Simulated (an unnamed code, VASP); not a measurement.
# ZrC: VASP beside the unnamed code

```
CELL_PARAMETERS angstrom
0.00000 2.36500 2.36500
2.36500 0.00000 2.36500
2.36500 2.36500 0.00000
ATOMIC_POSITIONS crystal
Zr 0.48500 0.48500 0.51500
C 0.01500 0.01500 0.98500
```

Change from the starting cell: shortest bond scaled by 0.94, PAW files.

Alike in both runs: task electric field gradients; functional r2SCAN; k mesh 11 × 11 × 11; occupations fermi-dirac, width 0.05 eV; no spin polarisation.

|  | VASP | unnamed code |
| --- | --- | --- |
| version | VASP 6.6.1 | unnamed code |
| potentials or method | VASP PAW PBE potentials, release 64 (Zr_sv, C) | PAW with the unnamed code's default frozen-core files, scalar-relativistic |
| plane-wave cutoff (eV) | 520 | 500 |
| valence electrons in the cell | 16 | 16 |

|  | VASP | unnamed code | unnamed code less VASP |
| --- | --- | --- | --- |
| pressure (GPa) | -0.9 | -1.2 | -0.22 |
| traceless stress, the component that is largest in VASP (GPa) | 3.36 | 3.32 | -0.041 |
| rms of the force components (eV/Å) | 0.498 | 0.495 | -0.0039 |
| size of Vzz on the site where it differs most (V/Å²) | 15.6 | 16.2 | +0.52 |

VASP's potentials were made for PBE, not for r2SCAN. Atom by atom the forces differ by 0.004 eV/Å (rms over components).

How long it took:

- unnamed code: 4 s of wall time on 1 thread of an AMD EPYC 9R45 (Zen 5), started by `dft run input.yaml --threads 1 --pin off --max-ram 2048MiB --backend cpu --events-out ev --progress --plain --runs-dir out`.

Each run was timed once on a shared host, so it is rough. A time includes anything else that the run computed. The unnamed code was a development build.
